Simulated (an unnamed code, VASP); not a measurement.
**One calculation of Ga2SeS, two programs**

The input INCAR:

```
SYSTEM = Ga2SeS
PREC = Accurate ; ENCUT = 500
EDIFF = 1E-6 ; ISMEAR = 0
SIGMA = 0.05 ; LREAL = .False.
LASPH = .True. ; NELM = 120
ALGO = Normal ; ISIF = 2
LWAVE = .False. ; LCHARG = .False.
GGA = CA ; NBANDS = 48
GGA_COMPAT = .False.
```

File KPOINTS:

```
Automatic mesh
0
Gamma
  9 9 2
  0 0 0
```

POSCAR

```
Ga2SeS
1.0
    3.6247067120      0.0000000000      0.0000000000
   -1.8123533560      3.1390880939      0.0000000000
    0.0000000000      0.0000000000     15.4838738876
Ga Se S
4 2 2
Direct
    0.1678026994      0.6666666667      0.3201595637
    0.8321973006      0.3333333333      0.6798404363
    0.8236820973      0.3333333333      0.8352664845
    0.1763179027      0.6666666667      0.1647335155
    0.5023708049      0.3333333333      0.3978463794
    0.4976291951      0.6666666667      0.6021536206
    0.4883662538      0.6666666667      0.9021282674
    0.5116337462      0.3333333333      0.0978717326
```

Input for the unnamed code:

```yaml
crystal:
  lattice:
    - [3.624706712, 0.0, 0.0]
    - [-1.812353356, 3.1390880939, 0.0]
    - [0.0, 0.0, 15.4838738876]
  atoms:
    - { symbol: Ga, position: [0.1678026994, 0.6666666667, 0.3201595637] }
    - { symbol: Ga, position: [0.8321973006, 0.3333333333, 0.6798404363] }
    - { symbol: Ga, position: [0.8236820973, 0.3333333333, 0.8352664845] }
    - { symbol: Ga, position: [0.1763179027, 0.6666666667, 0.1647335155] }
    - { symbol: Se, position: [0.5023708049, 0.3333333333, 0.3978463794] }
    - { symbol: Se, position: [0.4976291951, 0.6666666667, 0.6021536206] }
    - { symbol: S, position: [0.4883662538, 0.6666666667, 0.9021282674] }
    - { symbol: S, position: [0.5116337462, 0.3333333333, 0.0978717326] }
basis:
  ecutwfc: 420
kpoints:
  mp_grid: { grid: [9, 9, 2] }
hamiltonian:
  xc: lda
scf:
  occupations: { method: gaussian, width: 0.05 }
output:
  forces: true
  stress: true
  eigenvalues: true
  write_density: true
  write_potential: true
  elf: true
  volumetric_format: npy
```

Change from the starting cell: mode 4 frozen in at -0.600 Å, equal normal strain along x and y +0.0000.

Alike in both runs: task single point; functional LDA; k mesh 9 × 9 × 2; occupations gaussian, width 0.05 eV; no spin polarisation.

|  | VASP | unnamed code |
| --- | --- | --- |
| version | VASP 6.6.1 | unnamed code |
| potentials or method | VASP PAW LDA potentials, release 64 (Ga_d, Se, S), cutoff 500 eV | scalar-relativistic, plane waves, PAW |
| valence electrons in the cell | 76 | 96 |

```tsv
	VASP	unnamed code	unnamed code less VASP
gap on the k mesh at the Fermi level (eV)	1.08	1.08	-0.004
least direct gap on the mesh (eV)	1.11	1.09	-0.020
pressure (GPa)	0.5	0.4	-0.14
traceless stress, the component that is largest in VASP (GPa)	0.61	0.58	-0.032
rms of the force components (eV/Å)	0.060	0.065	+0.0053
```

LDA's correlation is that of Perdew and Zunger in VASP and of Perdew and Wang (1992) in the unnamed code. Atom by atom the forces differ by 0.016 eV/Å (rms over components). VASP's potentials hold 76 valence electrons a cell and the unnamed code's 96, so a difference there can come from the potentials and not from the codes.

How long it took:

- unnamed code: 20 s of wall time on 2 threads of an Intel Xeon 6975P-C (Granite Rapids), started by `dft run input.yaml --threads 2 --pin off --max-ram 4096MiB --backend cpu --events-out ev --progress --plain --runs-dir out`.

Each run was timed once on a host shared with other jobs, which can slow it. A time includes anything else that the run computed. The unnamed code was a development build. These times show the scale of the cost.
